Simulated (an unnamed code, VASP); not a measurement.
**One calculation of Mg3Sb2, two programs**

INCAR

```
SYSTEM = Mg3Sb2
  PREC = Accurate
  ENCUT = 600
  EDIFF = 1E-6
  ISMEAR = -1
  SIGMA = 0.05
  LREAL = .False.
  LASPH = .True.
  NELM = 120
  ALGO = Normal
  ISIF = 2
  LWAVE = .False.
  LCHARG = .False.
  GGA = PE
  NBANDS = 16
  GGA_COMPAT = .False.
```

KPOINTS

```
regular mesh
0
Gamma
  7 7 4
  0 0 0
```

POSCAR

```
Mg3Sb2
1.0
    4.6718659523      0.0000000000      0.0000000000
   -2.3359329762      4.0459545978      0.0000000000
    0.0000000000      0.0000000000      7.3860752856
Sb Mg
2 3
Direct
    0.6666666667      0.3333333333      0.7650000000
    0.3333333333      0.6666666667      0.2350000000
    0.0000000000      0.0000000000      0.0000000000
    0.6666666667      0.3333333333      0.3700000000
    0.3333333333      0.6666666667      0.6300000000
```

Contents of input.yaml:

```yaml
crystal:
  lattice:
    - [4.6718659523, 0.0, 0.0]
    - [-2.3359329762, 4.0459545978, 0.0]
    - [0.0, 0.0, 7.3860752856]
  atoms:
    - { symbol: Sb, position: [0.6666666667, 0.3333333333, 0.765] }
    - { symbol: Sb, position: [0.3333333333, 0.6666666667, 0.235] }
    - { symbol: Mg, position: [0.0, 0.0, 0.0] }
    - { symbol: Mg, position: [0.6666666667, 0.3333333333, 0.37] }
    - { symbol: Mg, position: [0.3333333333, 0.6666666667, 0.63] }
kpoints:
  mp_grid: { grid: [7, 7, 4] }
scf:
  occupations: { method: fermi_dirac, width: 0.05 }
hamiltonian:
  xc: pbe
  pseudopotentials: { kind: all_electron, lapw: { basis_error: 0.001 } }
output:
  forces: true
  stress: true
  eigenvalues: true
```

Change from the starting cell: volume scaled by 1.06.

Alike in both runs: task single point; functional PBE; k mesh 7 × 7 × 4; occupations fermi-dirac, width 0.05 eV; no spin polarisation.

|  | VASP | unnamed code |
| --- | --- | --- |
| version | VASP 6.6.1 | unnamed code |
| potentials or method | VASP PAW PBE potentials, release 64 (Sb, Mg), cutoff 600 eV | all-electron LAPW, scalar-relativistic |

```csv
,VASP,unnamed code,unnamed code less VASP
gap on the k mesh at the Fermi level (eV),0.26,0.28,+0.015
least direct gap on the mesh (eV),0.86,0.86,+0.003
pressure (GPa),-1.5,-1.5,-0.02
"traceless stress, the component that is largest in VASP (GPa)",0.46,0.45,-0.007
rms of the force components (eV/Å),0.120,0.116,-0.0040
```

Atom by atom the forces differ by 0.004 eV/Å (rms over components). The unnamed code ran all-electron here, and VASP with PAW potentials.

Spin-orbit coupling is off throughout.

Run times:

- unnamed code: 8.4 s of wall time on 4 threads of an Intel Xeon Platinum 8259CL (Skylake/Cascade Lake), started by `dft run input.yaml --threads 4 --pin off --max-ram 12288MiB --backend cpu --events-out ev --progress --plain --runs-dir out`.

Each run was timed once on a host shared with other jobs, which can slow it. A time includes anything else that the run computed. The unnamed code was a development build. These times show the scale of the cost.
